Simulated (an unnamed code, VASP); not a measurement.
# Two plane-wave programs on SiC

```
Si C
1.0
     2.95882   -0.03069   -0.07762
    -1.50599    2.64610    0.02182
    -0.12739   -0.03219    4.79655
Si C
2 2
Direct
  0.35073 0.68929 0.99892
  0.66707 0.33025 0.50560
  0.32538 0.64615 0.38014
  0.65682 0.33431 0.88534
```

Change from the starting cell: all atoms moved at random (sigma 0.03 Å a component), cell strained at random (sigma 0.03).

Alike in both runs: task single point; functional PBE; k mesh 12 × 12 × 6; occupations gaussian, width 0.05 eV; no spin polarisation.

```csv
,VASP,unnamed code
version,VASP 6.6.1,unnamed code
potentials or method,"VASP PAW PBE potentials, release 64 (Si, C)","scalar-relativistic, plane waves, PAW"
plane-wave cutoff (eV),600,420
valence electrons in the cell,16,16
```

```csv
,VASP,unnamed code,unnamed code less VASP
gap on the k mesh at the Fermi level (eV),1.78,1.78,+0.004
least direct gap on the mesh (eV),3.85,3.85,+0.006
pressure (GPa),31.5,31.8,+0.28
"traceless stress, the component that is largest in VASP (GPa)",-10.76,-10.69,+0.067
rms of the force components (eV/Å),0.721,0.722,+0.0004
```

Atom by atom the forces differ by 0.001 eV/Å (rms over components). Both programs put the cell under a high pressure, so it lies far from rest at this level. With one functional, cell and mesh, what is left measures potentials, basis and numerics.

Run times:

- unnamed code: 4.5 s of wall time on 2 threads of an Intel Xeon 6975P-C (Granite Rapids), started by `dft run input.yaml --threads 2 --pin off --max-ram 5120MiB --backend cpu --events-out ev --progress --plain --runs-dir out`.

Each time is that of a single run on a host shared with other jobs, which can slow it. A time includes anything else that the run computed. The unnamed code was a development build.
